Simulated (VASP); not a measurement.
A run of VASP 6.6.1:

The input INCAR:

```
SYSTEM = Si4BN3
PREC = Accurate ; ENCUT = 520
EDIFF = 1E-7 ; ISMEAR = 0
SIGMA = 0.1 ; LREAL = .False.
LASPH = .True. ; NELM = 150
ALGO = Normal ; ISIF = 2
LWAVE = .False. ; LCHARG = .True.
ISPIN = 2 ; MAGMOM = 0 0 0 0 0 1 1 1
LORBIT = 11 ; GGA = PE
LELF = .True. ; LVHAR = .True.
NBANDS = 31
```

The input KPOINTS:

```
Automatic mesh
0
Gamma
  6 6 6
  0 0 0
```

The input POSCAR:

```
Si4BN3
1.0
   -2.1807035853      2.1807035853      4.3821297612
    2.1807035853     -2.1807035853      4.3821297612
    2.1807035853      2.1807035853     -4.3821297612
Si B N
4 1 3
Direct
    0.3823572587      0.8734917851      0.0000000000
    0.8734917851      0.3823572587      0.0000000000
    0.1265082149      0.1265082149      0.5088654736
    0.6176427413      0.6176427413      0.4911345264
    0.0000000000      0.0000000000      0.0000000000
    0.7500000000      0.2500000000      0.5000000000
    0.2500000000      0.7500000000      0.5000000000
    0.5000000000      0.5000000000      0.0000000000
```

Potentials or basis: VASP PAW PBE potentials, release 64 (Si, B, N).

The run is started by

```sh
$ cat potpaw_PBE.64/Si/POTCAR potpaw_PBE.64/B/POTCAR potpaw_PBE.64/N/POTCAR > POTCAR
$ mpirun -np 1 vasp_std > vasp.out
```

Hardware: 1 thread of Intel(R) Xeon(R) 6975P-C (Granite Rapids), on a shared host.

Estimate the wall time of this run.

Run time: 99 s on 1 thread of Intel(R) Xeon(R) 6975P-C (Granite Rapids), with other jobs on the host, peak memory 0.34 GiB. Counts: scf iterations 17, k points 30.
